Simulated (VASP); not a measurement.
A run of VASP 6.6.1 is set up as follows.

INCAR

```
SYSTEM = Al
ALGO     = Normal         ! electronic algorithm
DIPOL    = 0.5 0.5 0.667
EDIFF    = 1E-6           ! SCF threshold, eV
ENCUT    = 400            ! plane-wave cutoff, eV
GGA      = PE             ! functional
GGA_COMPAT= .FALSE.      
IDIPOL   = 3            
ISIF     = 2              ! what is computed and relaxed
ISMEAR   = 1              ! smearing method
LASPH    = .TRUE.         ! aspherical terms in the spheres
LCHARG   = .FALSE.        ! write CHGCAR
LDIPOL   = .TRUE.       
LREAL    = .FALSE.        ! projectors in reciprocal space
LWAVE    = .FALSE.        ! write WAVECAR
NBANDS   = 14             ! bands
NELM     = 120            ! most SCF steps
NELMDL   = -8           
PREC     = Accurate       ! precision mode
SIGMA    = 0.1            ! smearing width, eV
```

File KPOINTS:

```
k-points
0
G
  15 15 1
  0 0 0
```

The input POSCAR:

```
Al
1.0
    3.0028735933      0.0000000291      0.0000000000
   -1.5014368219      2.6005648016      0.0000000000
    0.0000000000      0.0000000000     28.1269675229
Al
4
Direct
    0.6666666667      0.3333333333      0.5494066603
    0.3333333333      0.6666666667      0.6283642507
    0.0000000000      0.0000000000      0.7056442245
    0.6666666667      0.3333333333      0.7847772545
```

Potentials or basis: VASP PAW PBE potentials, release 64 (Al).

Command:

```console
$ cat potpaw_PBE.64/Al/POTCAR > POTCAR
$ mpirun -np 1 vasp_std > vasp.out
```

**Question.** What does it give for the band gap on the k mesh?

**Answer.** Zero (bands 6 and 7 overlap by 2.23 eV).

**Question.** What does it give for the largest force?

**Answer.** 0.109 eV/Å.

Forces on the atoms (eV/Å):
```
Al   0.000  0.000 -0.105
Al   0.000  0.000 -0.093
Al   0.000  0.000  0.109
Al   0.000  0.000  0.089
```

Cost: the PBE single point behind this (4 atoms in its input) took 84 s of wall time on one MPI rank of Intel Xeon (Emerald Rapids). The host was shared with other jobs, which can slow a run.
